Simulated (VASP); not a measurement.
Set up this calculation in VASP 6.6.1, as the native input.

| Item | Value |
| --- | --- |
| Task | single point |
| Functional | LDA |
| Potentials or basis | VASP PAW LDA potentials, release 64 (Ni_sv_GW, S) |
| Cutoff | 590 eV |
| k mesh | 8 × 8 × 5 |
| Occupations | gaussian, width 0.03 eV |
| Spin | no spin polarisation |
| Hubbard terms | Ni d U = 6.2 eV |
| Dipole correction | no |
| Further INCAR settings | ALGO = Normal; EDIFF = 1e-06; NBANDS = 32 |

The structure of NiS lies in POSCAR:

```
NiS
1.0
    3.4200013500      0.0000000000      0.0000000000
   -1.7100006800      2.9618080500      0.0000000000
    0.0000000000      0.0000000000      5.3000000000
Ni S
2 2
Direct
    0.0000000000      0.0000000000      0.0000000000
    0.0000000000      0.0000000000      0.5000000000
    0.3333333300      0.6666666700      0.2500000000
    0.6666666700      0.3333333300      0.7500000000
```

The input as run:

INCAR

```
ALGO = Normal
EDIFF = 1E-6
ENCUT = 590
GGA_COMPAT = F
ISIF = 2
ISMEAR = 0
LASPH = T
LCHARG = F
LDAU = T
LDAUJ = 0 0
LDAUL = 2 -1
LDAUPRINT = 1
LDAUTYPE = 2
LDAUU = 6.2 0
LMAXMIX = 4
LREAL = F
LWAVE = F
NBANDS = 32
NELM = 200
PREC = Accurate
SIGMA = 0.03
```

KPOINTS

```
k-points
0
Gamma
  8 8 5
```

Potentials or basis: VASP PAW LDA potentials, release 64 (Ni_sv_GW, S).

Command:

```console
$ cat potpaw_LDA.64/Ni_sv_GW/POTCAR potpaw_LDA.64/S/POTCAR > POTCAR
$ mpirun -np 1 vasp_std > vasp.out
```

It gave:

The pressure is -12.5 GPa and the band gap on the k mesh is zero (bands 24 and 25 overlap by 0.65 eV).

Caveat: the cell stands under tension; the run has no spin polarisation; U without spin polarisation on a metal has little footing.

It took 97 s on 1 thread of Intel(R) Xeon(R) Platinum 8259CL CPU @ 2.50GHz (Skylake/Cascade Lake), on a shared host, peak memory 0.2 GiB.
